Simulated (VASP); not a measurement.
Set up this calculation in VASP 6.6.1, as the native input.

```
Task                   : single point
Functional             : r2SCAN
Potentials or basis    : VASP PAW PBE potentials, release 64 (Ir)
Cutoff                 : 550 eV
k mesh                 : 17 × 17 × 17
Occupations            : fermi-dirac, width 0.05 eV
Spin                   : no spin polarisation
Dipole correction      : no
Further INCAR settings : ALGO = Normal; EDIFF = 1e-06; NBANDS = 10
```

The system is Ir.

```
CELL_PARAMETERS angstrom
0.00000 1.92244 1.92244
1.92244 0.00000 1.92244
1.92244 1.92244 0.00000
ATOMIC_POSITIONS crystal
Ir 0.00000 0.00000 0.00000
```

One way to write it, as run:

POSCAR

```
Ir
1.0
    0.0000000000      1.9224361438      1.9224361438
    1.9224361438      0.0000000000      1.9224361438
    1.9224361438      1.9224361438      0.0000000000
Ir
1
Direct
    0.0000000000      0.0000000000      0.0000000000
```

INCAR.step1

```
SYSTEM = Ir
ALGO = Normal
EDIFF = 1E-5
ENCUT = 550
GGA = PE
GGA_COMPAT = .False.
ISMEAR = -1
LASPH = .True.
LCHARG = .False.
LREAL = .False.
LWAVE = .True.
NBANDS = 10
NELM = 120
PREC = Accurate
SIGMA = 0.05
```

INCAR.step2

```
SYSTEM = Ir
ALGO = Normal
EDIFF = 1E-6
ENCUT = 550
GGA_COMPAT = .False.
ISIF = 2
ISMEAR = -1
ISTART = 1
LASPH = .True.
LCHARG = .False.
LMIXTAU = .True.
LREAL = .False.
LWAVE = .False.
METAGGA = R2SCAN
NBANDS = 10
NELM = 120
PREC = Accurate
SIGMA = 0.05
```

KPOINTS

```
k-points
0
Gamma
  17 17 17
  0 0 0
```

Potentials or basis: VASP PAW PBE potentials, release 64 (Ir).

Command:

```console
$ cat potpaw_PBE.64/Ir/POTCAR > POTCAR
$ cp INCAR.step1 INCAR
$ mpirun -np 1 vasp_std > vasp.out
$ cp INCAR.step2 INCAR
$ mpirun -np 1 vasp_std > vasp.out
```

It gave:

| Property | Result |
| --- | --- |
| Pressure | 2.3 GPa |
| Band gap on the k mesh | zero (an odd number of electrons rules out a gap without spin polarisation) |

Caveat: the PAW data sets were made with another functional, which shifts forces and pressure a little; spin-orbit coupling is left out, which moves the levels of the heavy elements.

Run time: 66 s on 1 thread of Intel(R) Xeon(R) Processor (Emerald Rapids) (shared host), peak memory 0.17 GiB.
